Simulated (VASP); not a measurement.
**BaCu: single point with PBE+D3(BJ)**

System: BaCu, a slab with vacuum.

```xyz
4
Lattice="4.3565 0.0000 0.0000 -2.1782 3.7728 0.0000 0.0000 0.0000 24.2566" Properties=species:S:1:pos:R:3 pbc="T T T"
Ba    2.1782    1.2576   10.0209
Ba    2.1782    1.2576   14.2357
Cu    0.0000    2.5152   12.1283
Cu    0.0000    0.0000   12.1283
```

```json
{
 "Program": "VASP 6.6.1",
 "Task": "single point",
 "Functional": "PBE",
 "Dispersion": "D3(BJ)",
 "Potentials or basis": "VASP PAW PBE potentials, release 64 (Ba_sv, Cu)",
 "Cutoff": "520 eV",
 "k mesh": "9 × 9 × 1",
 "Occupations": "gaussian, width 0.05 eV",
 "Spin": "no spin polarisation"
}
```

* Largest force: 0.112 eV/Å
* Dispersion energy per atom: -0.234 eV

Forces on the atoms (eV/Å):
```
Ba   0.000  0.000 -0.112
Ba   0.000  0.000  0.112
Cu   0.000  0.000  0.000
Cu   0.000  0.000  0.000
```

Levels at points of the mesh, in eV from the Fermi level:
```
           k point  band 19  band 20  band 21  band 22  band 23  band 24
(0.00, 0.00, 0.00)    -2.41    -2.04    -0.22     0.48     0.81     1.38
```

Run time: 8.4 min on 1 thread of Intel Xeon 8259CL, with other jobs on the host, peak memory 0.48 GiB.

Caveat: spin-orbit coupling is left out, which moves the levels of the heavy elements.
